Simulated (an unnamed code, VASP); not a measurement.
MnS in VASP and in the unnamed code

```
CELL_PARAMETERS angstrom
3.99984 0.00000 0.00000
-1.99992 3.46396 0.00000
0.00000 0.00000 6.35556
ATOMIC_POSITIONS crystal
Mn 0.33333 0.66667 0.00700
Mn 0.66667 0.33333 0.50700
S 0.33333 0.66667 0.37800
S 0.66667 0.33333 0.87800
```

Alike in both runs: task single point; functional PBE-based screened hybrid with a share of 0.45 of exact exchange and HFSCREEN = 0.3; k mesh 4 × 4 × 2; occupations gaussian, width 0.05 eV; collinear spin.

|  | VASP | unnamed code |
| --- | --- | --- |
| version | VASP 6.6.1 | unnamed code |
| potentials or method | VASP PAW PBE potentials, release 64 (Mn_pv, S) | scalar-relativistic, plane waves, PAW |
| plane-wave cutoff (eV) | 520 | 420 |
| valence electrons in the cell | 38 | 42 |

```tsv
	VASP	unnamed code	unnamed code less VASP
gap on the k mesh at the Fermi level (eV)	3.96	3.96	-0.002
least direct gap on the mesh (eV)	3.96	3.96	-0.002
pressure (GPa)	2.9	2.8	-0.05
traceless stress, the component that is largest in VASP (GPa)	2.31	2.30	-0.008
rms of the force components (eV/Å)	0.231	0.230	-0.0016
net moment per atom (μB)	0.00	0.00	0.000
size of the moment on the site where the two differ most (μB)	4.55	4.36	-0.188
```

VASP's potentials were made for PBE, not for PBE-based screened hybrid. Site moments also hang on the region over which each program counts them. Atom by atom the forces differ by 0.002 eV/Å (rms over components). The functional is the same, so the differences come from potentials, cutoffs and numerics. VASP's potentials hold 38 valence electrons a cell and the unnamed code's 42, so a difference there can come from the potentials and not from the codes. The unnamed code's warnings: stability check not made, stress exchange threshold loose, stress scf threshold loose.

The k mesh is coarse, so the values compare programs but aren't converged.

Cost of the runs:

|  | VASP | unnamed code |
| --- | --- | --- |
| wall time | not given | 32 s |
| run on | 2 cores (one MPI rank each) | 4 threads |
| processor | Intel Xeon Platinum 8259CL (Skylake/Cascade Lake) | Arm Neoverse V1 |
| launch command | `mpirun -np 2 vasp_std > vasp.out` | `dft run input.yaml --threads 4 --pin off --max-ram 8192MiB --backend cpu --events-out ev --progress --plain --runs-dir out` |

Each time is that of a single run on a host shared with other jobs, which can slow it. A run may also have computed things that aren't shown. The unnamed code was a development build.
